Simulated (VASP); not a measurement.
Set up this calculation in VASP 6.6.1, as the native input.

- Task: single point
- Functional: PBE
- Dispersion: D3(BJ)
- Potentials or basis: VASP PAW PBE potentials, release 64 (Mo_sv, Se)
- Cutoff: 500 eV
- k mesh: 12 × 12 × 2
- Occupations: gaussian, width 0.05 eV
- Spin: no spin polarisation
- Dipole correction: no
- Further INCAR settings: ALGO = Normal; EDIFF = 1e-06; NBANDS = 35

The structure of MoSe2 lies in POSCAR:

```
MoSe2
1.0
    3.2761977916      0.0000000000      0.0000000000
   -1.6380988958      2.8372705153      0.0000000000
    0.0000000000      0.0000000000     12.7317698969
Mo Se
2 4
Direct
    0.3333333333      0.6666666667      0.2500000000
    0.6666666667      0.3333333333      0.7500000000
    0.3211240583      0.6544573916      0.6184761055
    0.6666666667      0.3333333333      0.1184761055
    0.3333333333      0.6666666667      0.8815238945
    0.6666666667      0.3333333333      0.3815238945
```

This cell differs from its parent crystal: atom 3 (Se) moved +0.040 Å towards its neighbour atom 3 (Se) at 3.276 Å.

One way to write it, as run:

INCAR

```
ALGO = Normal ; EDIFF = 1E-6
ENCUT = 500 ; GGA = PE
GGA_COMPAT = F ; ISIF = 2
ISMEAR = 0 ; IVDW = 12
LASPH = T ; LCHARG = F
LREAL = F ; LWAVE = F
NBANDS = 35 ; NELM = 120
PREC = Accurate ; SIGMA = 0.05
```

KPOINTS

```
k-points
0
Gamma
  12 12 2
```

Potentials or basis: VASP PAW PBE potentials, release 64 (Mo_sv, Se).

Launch:

```bash
$ cat potpaw_PBE.64/Mo_sv/POTCAR potpaw_PBE.64/Se/POTCAR > POTCAR
$ mpirun -np 1 vasp_std > vasp.out
```

It gave:

```json
{"Pressure": "0.3 GPa", "Largest force": "0.349 eV/Å", "Band gap on the k mesh": "0.76 eV (least direct gap 1.46 eV)", "Dispersion energy per atom": "-0.479 eV"}
```

Caveat: the cell differs from its parent crystal (atom 3 (Se) moved +0.040 Å towards its neighbour atom 3 (Se) at 3.276 Å).

It took 13 min on 1 thread of Intel Xeon 8259CL, with other jobs on the host, peak memory 0.56 GiB.
